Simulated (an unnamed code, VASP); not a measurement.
# SnO in VASP and in the unnamed code

```
Sn O
1.0
     3.85480    0.00000    0.00000
     0.00000    3.85480    0.00000
     0.00000    0.00000    4.46910
Sn O
2 2
Direct
  0.00000 0.50000 0.24575
  0.50000 0.00000 0.75425
  0.00000 0.00000 0.00000
  0.50000 0.50000 0.00000
```

Alike in both runs: task single point; functional LDA; k mesh 10 × 10 × 8; occupations gaussian, width 0.15 eV; no spin polarisation.

```csv
,VASP,unnamed code
version,VASP 6.6.1,unnamed code
potentials or method,"VASP PAW LDA potentials, release 64 (Sn_d, O_h)","scalar-relativistic, plane waves, PAW"
plane-wave cutoff (eV),1340,520
valence electrons in the cell,40,40
```

The unnamed code gave:

* gap on the k mesh at the Fermi level (eV): 0.16
* least direct gap on the mesh (eV): 1.67
* pressure (GPa): -1.6
* traceless stress, the component that is largest in VASP (GPa): 3.29
* rms of the force components (eV/Å): 0.062

Task: What did VASP give for the same quantities?

Result: gap on the k mesh at the Fermi level (eV): 0.15; least direct gap on the mesh (eV): 1.64; pressure (GPa): -1.3; traceless stress, the component that is largest in VASP (GPa): 3.28; rms of the force components (eV/Å): 0.104.

LDA's correlation is that of Perdew and Zunger in VASP and of Perdew and Wang (1992) in the unnamed code. Atom by atom the forces differ by 0.043 eV/Å (rms over components).

Cost of the runs:

- unnamed code: 5.1 s of wall time on 1 thread of an Intel Xeon 6975P-C (Granite Rapids), started by `dft run input.yaml --threads 1 --pin off --max-ram 2048MiB --backend cpu --events-out ev --progress --plain --runs-dir out`.

Each time is that of a single run on a host shared with other jobs, which can slow it. A time includes anything else that the run computed. The unnamed code was a development build.
